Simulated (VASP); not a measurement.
Here is a VASP 6.6.1 calculation.

The input INCAR:

```
  PREC = Accurate
  ENCUT = 420
  EDIFF = 1E-6
  ISMEAR = 0
  SIGMA = 0.05
  LREAL = False
  LASPH = True
  NELM = 120
  ALGO = Normal
  ISIF = 2
  LWAVE = False
  LCHARG = False
  LDIPOL = True
  IDIPOL = 3
  DIPOL = 0.5 0.5 0.333
  GGA = PE
  NBANDS = 11
  GGA_COMPAT = False
  NELMDL = -8
```

The input KPOINTS:

```
regular mesh
0
Gamma
  6 6 1
```

The input POSCAR:

```
BP
1.0
    3.2037568272      0.0000000000      0.0000000000
   -1.6018784136      2.7745347999      0.0000000000
    0.0000000000      0.0000000000     24.6000000000
B P
1 1
Direct
    0.3333333333      0.6666666667      0.3333333333
    0.6666666667      0.3333333333      0.3333333333
```

Potentials or basis: VASP PAW PBE potentials, release 64 (B, P).

Launch:

```bash
$ cat potpaw_PBE.64/B/POTCAR potpaw_PBE.64/P/POTCAR > POTCAR
$ mpirun -np 1 vasp_std > vasp.out
```

Q: Predict the band gap on the k mesh.

A: 0.88 eV.

The PBE single point behind this (2 atoms in its input) took 30 s on one MPI rank of Intel Xeon 8481C. The host was shared with other jobs.
